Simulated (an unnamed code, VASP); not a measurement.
## Pb in VASP and in the unnamed code

```
Pb
1.0
     0.00000    3.38121    3.38121
     3.38121    0.00000    3.38121
     3.38121    3.38121    0.00000
Pb
2
Direct
  0.12500 0.12500 0.12500
  0.87500 0.87500 0.87500
```

Alike in both runs: task single point; functional r2SCAN; k mesh 9 × 9 × 9; occupations fermi-dirac, width 0.1 eV; no spin polarisation.

|  | VASP | unnamed code |
| --- | --- | --- |
| version | VASP 6.6.1 | unnamed code |
| potentials or method | VASP PAW PBE potentials, release 64 (Pb_d) | plane waves (500 eV) with PAW, scalar-relativistic |
| plane-wave cutoff (eV) | 520 | 500 |
| valence electrons in the cell | 28 | 28 |

```csv
,VASP,unnamed code,unnamed code less VASP
pressure (GPa),3.0,3.0,+0.01
```

VASP's potentials were made for PBE, not for r2SCAN. The functional is the same, so the differences come from potentials, cutoffs and numerics.

Spin-orbit coupling is off throughout.

Cost of the runs:

|  | VASP | unnamed code |
| --- | --- | --- |
| wall time | not given | 8.2 s |
| run on | 1 core | 1 thread |
| processor | AMD EPYC 9R45 (Zen 5) | Intel Xeon Platinum 8259CL (Skylake/Cascade Lake) |
| launch command | `mpirun -np 1 vasp_std > vasp.out` | `dft run input.yaml --threads 1 --pin off --max-ram 3584MiB --backend cpu --events-out ev --progress --plain --runs-dir out` |

Each run was timed once on a host shared with other jobs, which can slow it. A time includes anything else that the run computed. The unnamed code was a development build. These times show the scale of the cost.
